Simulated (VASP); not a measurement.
# Ni: single point with PBE

The system is Ni.

```xyz
2
Lattice="2.6430 0.0000 0.0000 -1.3215 2.2889 0.0000 0.0000 0.0000 4.3080" Properties=species:S:1:pos:R:3 pbc="T T T"
Ni    0.0000    1.5259    1.0038
Ni    1.3215    0.7630    3.3042
```

```json
{"Program": "VASP 6.6.1", "Task": "single point", "Functional": "PBE", "Potentials or basis": "VASP PAW PBE potentials, release 64 (Ni)", "Cutoff": "520 eV", "k mesh": "15 × 15 × 8", "Occupations": "gaussian, width 0.1 eV", "Spin": "collinear spin, ferromagnetic start", "Starting moments": "[1.0, 1.0] μB", "Dipole correction": "no", "Further INCAR settings": "ALGO = Normal; EDIFF = 1e-06; NBANDS = 21"}
```

The pressure is -20.8 GPa, the largest force is 0.470 eV/Å and the net moment is 1.33 μB per cell. The site moments are Ni +0.69 μB and the valence electrons inside the program's atomic spheres are Ni 9.06.

Forces on the atoms (eV/Å):
```
Ni   0.000  0.000  0.470
Ni   0.000  0.000 -0.470
```

Stress tensor (GPa, compression positive):
```
-21.54   0.00   0.00
  0.00 -21.54   0.00
  0.00   0.00 -19.40
```

Levels at points of the mesh, in eV from the Fermi level:
Spin up:
```tsv
k point	band 8	band 9	band 10	band 11	band 12	band 13	band 14	band 15
(0.00, 0.00, 0.00)	-1.45	-1.45	-0.78	-0.78	0.07	4.41	20.93	21.31
(0.00, 0.00, 0.50)	-2.04	-1.06	-1.06	-0.93	-0.93	11.87	13.53	21.42
```
Spin down:
```
           k point  band 6  band 7  band 8  band 9  band 10  band 11  band 12  band 13
(0.00, 0.00, 0.00)   -1.12   -1.12   -0.76   -0.76     0.00     0.02     0.02     4.79
(0.00, 0.00, 0.50)   -1.38   -1.33   -1.33   -0.36    -0.36    -0.10    -0.10    11.96
```

It took 2.9 min on 1 thread of Oxide Virtual Turin-like Processor, with other jobs on the host, peak memory 0.22 GiB.
